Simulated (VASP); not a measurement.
# MnAs: single point with PBE

MnAs:

```
Mn As
1.0
     3.60298    0.00000    0.00000
    -1.80149    3.12027    0.00000
     0.00000    0.00000    5.43792
Mn As
2 2
Direct
  0.00000 0.00000 0.00000
  0.00000 0.00000 0.50000
  0.33333 0.66667 0.25000
  0.66667 0.33333 0.75000
```

```json
{
  "Program": "VASP 6.6.1",
  "Task": "single point",
  "Functional": "PBE",
  "Potentials or basis": "VASP PAW PBE potentials, release 64 (Mn_pv, As)",
  "Cutoff": "520 eV",
  "k mesh": "12 × 12 × 8",
  "Occupations": "gaussian, width 0.05 eV",
  "Spin": "collinear spin, ferromagnetic start",
  "Starting moments": "[3.03, 3.03, 0.0, 0.0] μB",
  "Dipole correction": "no",
  "Further INCAR settings": "ALGO = Normal; EDIFF = 1e-06; NBANDS = 30"
}
```

The pressure is 3.6 GPa. The net moment is 5.34 μB per cell. The site moments are Mn +2.73; As -0.11 μB. The valence electrons inside the program's atomic spheres are Mn 11.74; As 2.84.

Levels at points of the mesh, in eV from the Fermi level:
Spin up:
| k point | band 17 | band 18 | band 19 | band 20 | band 21 | band 22 | band 23 | band 24 | band 25 | band 26 |
| --- | --- | --- | --- | --- | --- | --- | --- | --- | --- | --- |
| (0.00, 0.00, 0.00) | -1.47 | -1.47 | 0.13 | 0.71 | 0.71 | 1.92 | 3.48 | 3.48 | 4.03 | 6.47 |
| (0.50, 0.00, 0.00) | -1.92 | -1.90 | -1.82 | -1.52 | -1.30 | 0.09 | 1.68 | 3.86 | 5.23 | 5.27 |
| (0.00, 0.00, 0.50) | -2.38 | -2.38 | -0.63 | -0.63 | 2.54 | 2.54 | 2.54 | 2.54 | 6.03 | 6.03 |
| (0.50, 0.00, 0.50) | -2.02 | -2.02 | -1.66 | -1.66 | 0.79 | 0.79 | 1.96 | 1.96 | 4.69 | 4.69 |
Spin down:
```tsv
k point	band 13	band 14	band 15	band 16	band 17	band 18
(0.00, 0.00, 0.00)	-0.51	-0.51	-0.26	-0.26	0.69	0.69
(0.50, 0.00, 0.00)	-3.13	-2.23	-1.77	0.49	0.58	0.62
(0.00, 0.00, 0.50)	-2.35	-2.35	0.14	0.14	0.14	0.14
(0.50, 0.00, 0.50)	-2.54	-2.54	-0.32	-0.32	0.77	0.77
```

Run time: 7.8 min on 1 thread of Intel(R) Xeon(R) Processor (Emerald Rapids), on a shared host, peak memory 0.38 GiB.

Caveat: the cell stands under pressure; the run started ferromagnetic, and an antiferromagnetic order may lie lower in energy.
